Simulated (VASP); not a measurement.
Crystal: Ru3Pt.

```
CELL_PARAMETERS angstrom
0.00000 3.04910 3.04910
3.04910 0.00000 3.04910
3.04910 3.04910 0.00000
ATOMIC_POSITIONS crystal
Ru 0.25000 0.25000 0.25000
Ru 0.75000 0.75000 0.75000
Ru 0.50000 0.50000 0.50000
Pt 0.00000 0.00000 0.00000
```

The cell was generated, and may not be a known phase.

| Quantity | Value |
| --- | --- |
| Program | VASP 6.6.1 |
| Task | relaxation of cell and atoms |
| Functional | PBE |
| Potentials or basis | VASP PAW PBE potentials, release 64 (Ru_pv, Pt) |
| Cutoff | 500 eV |
| k mesh | 6 × 6 × 6 |
| Occupations | gaussian, width 0.1 eV |
| Spin | no spin polarisation |

At the start: pressure 10.3 GPa; volume 14.17 Å³/atom.

Q: How do energy, volume and symmetry change on relaxing?

A: Over 3 steps the energy falls by 15.6 meV/atom and the volume is 14.70 Å³/atom (+3.7 %); space group Fm-3m (No. 225, to 0.1 Å) before and after.

Step by step:
```tsv
step	energy change (eV)	largest force (eV/Å)	pressure (GPa)	volume (Å³)
1	0.0000	0.0000	10.25	56.70
2	0.3271	0.0000	-19.77	64.47
3	-0.0624	0.0000	-0.35	58.80
```

Final structure:
```
CELL_PARAMETERS angstrom
0.00000 3.08633 3.08633
3.08633 0.00000 3.08633
3.08633 3.08633 0.00000
ATOMIC_POSITIONS crystal
Ru 0.25000 0.25000 0.25000
Ru 0.75000 0.75000 0.75000
Ru 0.50000 0.50000 0.50000
Pt 0.00000 0.00000 0.00000
```

Timing: the PBE cell relaxation behind this (4 atoms in its input) took 1.7 min of wall time on one MPI rank of Intel Xeon (Emerald Rapids). Command: `mpirun -np 1 vasp_std > vasp.out`. The host was shared, so the time is rough.
